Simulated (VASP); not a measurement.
# Sb2S5 (R-3m) in VASP: single point with PBE

Aim: the single point of Sb2S5 with PBE.

All numbers are computed with VASP 6.6.1; they aren't measurements. Logs are shortened: lines on timing, memory, paths and dates and some standing lists are left out, and cuts for length are marked.

**1. The cell of the first run**

Symmetry: R-3m, No. 166, trigonal system. The conventional cell has a = 3.870 Å, b = 3.870 Å, c = 45.422 Å, α = 90.00°, β = 90.00°, γ = 120.00°. Within 3.5 Å of Sb (site symmetry 3m) lie 6 S at 2.66 to 2.89 Å. Within 3.5 Å of S (site symmetry 3m) lie 3 Sb at 2.66 Å. Within 4.0 Å of S (site symmetry -3m) lie 6 Sb at 2.89 Å and 12 S at 3.87 to 3.98 Å. Within 2.5 Å of S (site symmetry 3m) lie 1 S at 1.90 Å.

**2. Single point, PBE**

Input file INCAR:

```
PREC = Accurate ; ENCUT = 520
EDIFF = 1E-6 ; ISMEAR = 0
SIGMA = 0.15 ; LREAL = F
LASPH = T ; NELM = 100
ALGO = Normal ; ISIF = 2
LWAVE = F ; LCHARG = F
GGA = PE ; NBANDS = 29
```

Input file KPOINTS:

```
regular mesh
0
Gamma
  4 4 4
```

Input file POSCAR:

```
Sb2S5
1.0
    1.9347586835      1.1170334448     15.1406413967
   -1.9347586835      1.1170334448     15.1406413967
    0.0000000000     -2.2340668954     15.1406413962
Sb S
2 5
Direct
    0.3738128289      0.3738128289      0.3738128289
    0.6261871711      0.6261871711      0.6261871711
    0.7390552770      0.7390552770      0.7390552770
    0.2609447230      0.2609447230      0.2609447230
    0.0000000000      0.0000000000      0.0000000000
    0.4790319629      0.4790319629      0.4790319629
    0.5209680371      0.5209680371      0.5209680371
```

Potentials or basis: VASP PAW PBE potentials, release 64 (Sb, S).

Launch:

```
$ cat potpaw_PBE.64/Sb/POTCAR potpaw_PBE.64/S/POTCAR > POTCAR
$ mpirun -np 1 vasp_std > vasp.out
```

OUTCAR:

```text
PREC = Accurate
   ENCUT = 520
   EDIFF = 1E-6
   ISMEAR = 0
   LREAL = F
   LASPH = T
   NELM = 100
   ISIF = 2
   GGA = PE

 ion  position               nearest neighbor table
   1  0.374  0.374  0.374-   3 2.66   3 2.66   3 2.66   5 2.89   5 2.89   5 2.89
   2  0.626  0.626  0.626-   4 2.66   4 2.66   4 2.66   5 2.89   5 2.89   5 2.89
   3  0.739  0.739  0.739-   1 2.66   1 2.66   1 2.66
   4  0.261  0.261  0.261-   2 2.66   2 2.66   2 2.66
   5  0.000  0.000  0.000-   2 2.89   2 2.89   1 2.89   1 2.89   2 2.89   1 2.89
   6  0.479  0.479  0.479-   7 1.90
   7  0.521  0.521  0.521-   6 1.90

  LATTYP: Found a trigonal (rhomboedric) cell.
 ALAT       =    15.3045769881
 COS(alpha) =     0.9680374851

  Lattice vectors:

 A1 = (   1.9347586835,   1.1170334448,  15.1406413967)
 A2 = (  -1.9347586835,   1.1170334448,  15.1406413967)
 A3 = (   0.0000000000,  -2.2340668954,  15.1406413962)

Analysis of symmetry for initial positions (statically):
=====================================================================
 Subroutine PRICEL returns:
 Original cell was already a primitive cell.

 Routine SETGRP: Setting up the symmetry group for a
 trigonal (rhombohedral) supercell.

 Subroutine GETGRP returns: Found 12 space group operations
 (whereof 12 operations were pure point group operations)
 out of a pool of 12 trial point group operations.

The static configuration has the point symmetry D_3d.

Analysis of symmetry for dynamics (positions and initial velocities):
=====================================================================
 Subroutine PRICEL returns:
 Original cell was already a primitive cell.

 Routine SETGRP: Setting up the symmetry group for a
 trigonal (rhombohedral) supercell.

 Subroutine GETGRP returns: Found 12 space group operations
 (whereof 12 operations were pure point group operations)
 out of a pool of 12 trial point group operations.

The dynamic configuration has the point symmetry D_3d.

 Subroutine INISYM returns: Found 12 space group operations
 (whereof 12 operations are pure point group operations),
 and found     1 'primitive' translations

----------------------------------------------------------------------------------------

                                     Primitive cell

  volume of cell :     196.3308

  direct lattice vectors                    reciprocal lattice vectors
     1.934758683  1.117033445 15.140641397     0.258430162  0.149204724  0.022015800
    -1.934758683  1.117033445 15.140641397    -0.258430162  0.149204724  0.022015800
     0.000000000 -2.234066895 15.140641396     0.000000000 -0.298409447  0.022015800

  length of vectors
    15.304576988 15.304576988 15.304576988     0.299220477  0.299220477  0.299220477

  position of ions in fractional coordinates (direct lattice)
     0.373812829  0.373812829  0.373812829
     0.626187171  0.626187171  0.626187171
     0.739055277  0.739055277  0.739055277
     0.260944723  0.260944723  0.260944723
     0.000000000  0.000000000  0.000000000
     0.479031963  0.479031963  0.479031963
     0.520968037  0.520968037  0.520968037

  ion indices of the primitive-cell ions
   primitive index   ion index
                 1           1
                 2           2
                 3           3
                 4           4
                 5           5
                 6           6
                 7           7

----------------------------------------------------------------------------------------

 KPOINTS: regular mesh

Automatic generation of k-mesh.
 Grid dimensions read from file:
 generate k-points for:    4    4    4

 Generating k-lattice:

  Cartesian coordinates                     Fractional coordinates (reciprocal lattice)
     0.064607540  0.037301181  0.005503950     0.250000000 -0.000000000  0.000000000
    -0.064607540  0.037301181  0.005503950    -0.000000000  0.250000000  0.000000000
     0.000000000 -0.074602362  0.005503950     0.000000000  0.000000000  0.250000000

  Length of vectors
     0.074805119  0.074805119  0.074805119

  Shift w.r.t. Gamma in fractional coordinates (k-lattice)
     0.000000000  0.000000000  0.000000000

 Subroutine IBZKPT returns following result:
 ===========================================

 Found     13 irreducible k-points:

 Following reciprocal coordinates:
            Coordinates               Weight
  0.000000  0.000000  0.000000      1.000000
  0.250000  0.000000 -0.000000      6.000000
  0.500000  0.000000 -0.000000      3.000000
  0.250000  0.250000  0.000000      6.000000
  0.500000  0.250000 -0.000000     12.000000
 -0.250000  0.250000  0.000000      6.000000
  0.500000  0.500000  0.000000      3.000000
  0.250000  0.250000  0.250000      2.000000
  0.500000  0.250000  0.250000      6.000000
 -0.250000  0.250000  0.250000      6.000000
  0.500000  0.500000  0.250000      6.000000
 -0.250000  0.500000  0.250000      6.000000
  0.500000  0.500000  0.500000      1.000000
   k-points           NKPTS =     13   k-points in BZ     NKDIM =     13   number of bands    NBANDS=     29
   number of dos      NEDOS =    301   number of ions     NIONS =      7
   total plane-waves  NPLWV = ******
   dimension x,y,z NGX =   120 NGY =  120 NGZ =  120
   dimension x,y,z NGXF=   240 NGYF=  240 NGZF=  240
   ions per type =               2   5
   NGX,Y,Z   is equivalent  to a cutoff of  13.03, 13.03, 13.03 a.u.
   NGXF,Y,Z  is equivalent  to a cutoff of  26.07, 26.07, 26.07 a.u.
 SYSTEM =  unknown system
   PREC   = accura    normal or accurate (medium, high low for compatibility)
   ISTART =      0    job   : 0-new  1-cont  2-samecut
   ICHARG =      2    charge: 1-file 2-atom 10-const
   ISPIN  =      1    spin polarized calculation?
   LNONCOLLINEAR =      F non collinear calculations
   LSORBIT =      F    spin-orbit coupling
   LASPH  =      T    aspherical Exc in radial PAW
   ENCUT  =  520.0 eV  38.22 Ry    6.18 a.u.  28.46 28.46 28.46*2*pi/ulx,y,z
   NELM   =    100;   NELMIN=  2; NELMDL= -5     # of ELM steps
   EDIFF  = 0.1E-05   stopping-criterion for ELM
   LREAL  =      F    real-space projection
   EDIFFG = 0.1E-04   stopping-criterion for IOM
   NSW    =      0    number of steps for IOM
   IBRION =     -1    ionic relax: 0-MD 1-quasi-New 2-CG
   NFREE  =      0    steps in history (QN), initial steepest desc. (CG)
   ISIF   =      2    stress and relaxation
   ISYM   =      2    0-nonsym 1-usesym 2-fastsym
   POTIM  = 0.5000    time-step for ionic-motion
   TEBEG  =    0.0;   TEEND  =   0.0 temperature during run
   PSTRESS=    0.0 pullay stress
   NELECT =      40.0000    total number of electrons
   NUPDOWN=      -1.0000    fix difference up-down
   EMIN   =  10.00;   EMAX   =-10.00  energy-range for DOS
   EFERMI =   0.00;   METHOD = LEGACY
   ISMEAR =     0;   SIGMA  =   0.15  broadening in eV -4-tet -1-fermi 0-gaus
   EFERMI_NEDOS =   21; number of points for ismear=-14 and -15
   IALGO  =     38    algorithm
   IMIX   =      4    mixing-type and parameters
     AMIX     =   0.40;   BMIX     =  1.00
     AMIX_MAG =   1.60;   BMIX_MAG =  1.00
  volume/ion in A,a.u.               =      28.05       189.27
  Fermi-wavevector in a.u.,A,eV,Ry     =   0.963308  1.820389 12.625703  0.927963
  Thomas-Fermi vector in A             =   2.092843
   LORBIT       =      0    0 simple, 1 ext, 2 COOP (PROOUT), +10 PAW based schemes
   GGA     = PE    functional components
   LHFCALC =     F    Hartree Fock is set to
   AEXX    =    0.0000 exact exchange contribution
   IVDW    =     0    specifies the selected vdW correction
   LEPSILON=     F    determine dielectric tensor
   LRPA    =     F    only Hartree local field effects (RPA)
 non-spin polarized calculation
 Gauss-broadening in eV      SIGMA  =   0.15
  energy-cutoff  :      520.00
  volume of cell :      196.33
 maximum number of plane-waves:      5304
 NGX is ok and might be reduce to   120
   NGX = 57   NGY = 57   NGZ = 57

 number of electron      39.9999998 magnetization

 Free energy of the ion-electron system (eV)
  ---------------------------------------------------
  ext. energy  EPLUGINS =         0.00000000
  ---------------------------------------------------
  free energy    TOTEN  =       -29.08440542 eV

  energy without entropy =      -29.03084761  energy(sigma->0) =      -29.05762651

 E-fermi :   3.7165     XC(G=0):  -8.4873

 val. band max:        3.6589035082   @ k =   0.5000   0.2500   0.2500
 cond. band min:       3.7388293743   @ k =  -0.2500   0.2500   0.0000
 fundamental gap:      0.0799258661
 Fermi energy:         3.7164521597

 k-point     1 :       0.0000    0.0000    0.0000
  band No.  band energies     occupation
      1     -11.9065      2.00000
      2     -11.0575      2.00000
      3     -10.5197      2.00000
      4      -9.4189      2.00000
      5      -6.5953      2.00000
      6      -5.2591      2.00000
[... 21 lines left out ...]
     28       7.6919      0.00000
     29       8.5135      0.00000

 k-point     2 :       0.2500    0.0000   -0.0000
  band No.  band energies     occupation
      1     -11.7872      2.00000
      2     -10.4631      2.00000
      3      -9.9889      2.00000
      4      -9.1363      2.00000
      5      -6.4190      2.00000
      6      -5.3366      2.00000
[... 21 lines left out ...]
     28       7.8733      0.00000
     29       8.1287      0.00000

 k-point     3 :       0.5000    0.0000   -0.0000
  band No.  band energies     occupation
      1     -11.6618      2.00000
      2      -9.3000      2.00000
      3      -9.2327      2.00000
      4      -9.1007      2.00000
      5      -6.2322      2.00000
      6      -6.2005      2.00000
[... 286 lines left out ...]
      5      -6.2331      2.00000
      6      -5.8198      2.00000
[... 21 lines left out ...]
     28       8.1398      0.00000
     29       9.2781      0.00000

 k-point    13 :       0.5000    0.5000    0.5000
  band No.  band energies     occupation
      1     -11.9064      2.00000
      2     -11.0585      2.00000
      3     -10.5179      2.00000
      4      -9.4206      2.00000
      5      -6.5883      2.00000
      6      -5.2757      2.00000
[... 21 lines left out ...]
     28       7.6978      0.00000
     29       8.5367      0.00000

------------------------ aborting loop because EDIFF is reached ----------------------------------------

  FORCE on cell =-STRESS in cart. coord.  units (eV):
  Direction    XX          YY          ZZ          XY          YZ          ZX
  --------------------------------------------------------------------------------------
  -------------------------------------------------------------------------------------
  Total       -0.3002280     -0.3002280     -0.3197609      0.0000000     -0.0000000      0.0000000
  in kB       -2.4500406     -2.4500406     -2.6094403      0.0000000     -0.0000000      0.0000000
  external PRESSURE =      -2.5031739 kB  Pullay stress =       0.0000000 kB

 VOLUME and BASIS-vectors are now :
 -----------------------------------------------------------------------------
  energy-cutoff  :      520.00
  volume of cell :      196.33
      direct lattice vectors                 reciprocal lattice vectors
     1.934758683  1.117033445 15.140641397     0.258430162  0.149204724  0.022015800
    -1.934758683  1.117033445 15.140641397    -0.258430162  0.149204724  0.022015800
     0.000000000 -2.234066895 15.140641396     0.000000000 -0.298409447  0.022015800

 POSITION                                       TOTAL-FORCE (eV/Angst)
 -----------------------------------------------------------------------------------
      0.00000     -0.00000     16.97930         0.000000      0.000000     -0.004001
      0.00000     -0.00000     28.44263         0.000000     -0.000000      0.004001
      0.00000     -0.00000     33.56931         0.000000      0.000000     -0.044318
      0.00000     -0.00000     11.85261         0.000000     -0.000000      0.044318
      0.00000      0.00000      0.00000         0.000000      0.000000     -0.000000
      0.00000     -0.00000     21.75855         0.000000     -0.000000      0.231783
      0.00000     -0.00000     23.66337         0.000000      0.000000     -0.231783
 -----------------------------------------------------------------------------------
    total drift:                               -0.000000     -0.000000     -0.000000

  FREE ENERGIE OF THE ION-ELECTRON SYSTEM (eV)
  ---------------------------------------------------
  free  energy   TOTEN  =       -29.0844054179 eV

  energy  without entropy=      -29.0308476056  energy(sigma->0) =      -29.05762651
```

Run time: 40 min. Hardware: 1 thread of Intel Xeon 8259CL, shared host; peak memory 2.5 GiB.

What came out:

- Free energy: -29.0844 eV
- Pressure: -0.3 GPa
- Largest force: 0.232 eV/Å
- Band gap on the k mesh: zero (bands 20 and 21 overlap by 0.21 eV)

Forces in eV/Å, atoms in the order of the input:
```
Sb   0.000  0.000 -0.004
Sb   0.000  0.000  0.004
S    0.000  0.000 -0.044
S    0.000  0.000  0.044
S    0.000  0.000  0.000
S    0.000  0.000  0.232
S    0.000  0.000 -0.232
```

Caveat: the k points lie up to 0.47 Å⁻¹ apart; semilocal functionals underestimate gaps, and a narrow one can read as zero; spin-orbit coupling is left out, which moves the levels of the heavy elements.

The gap in the log of VASP goes by the Fermi energy; the results here count the filled bands.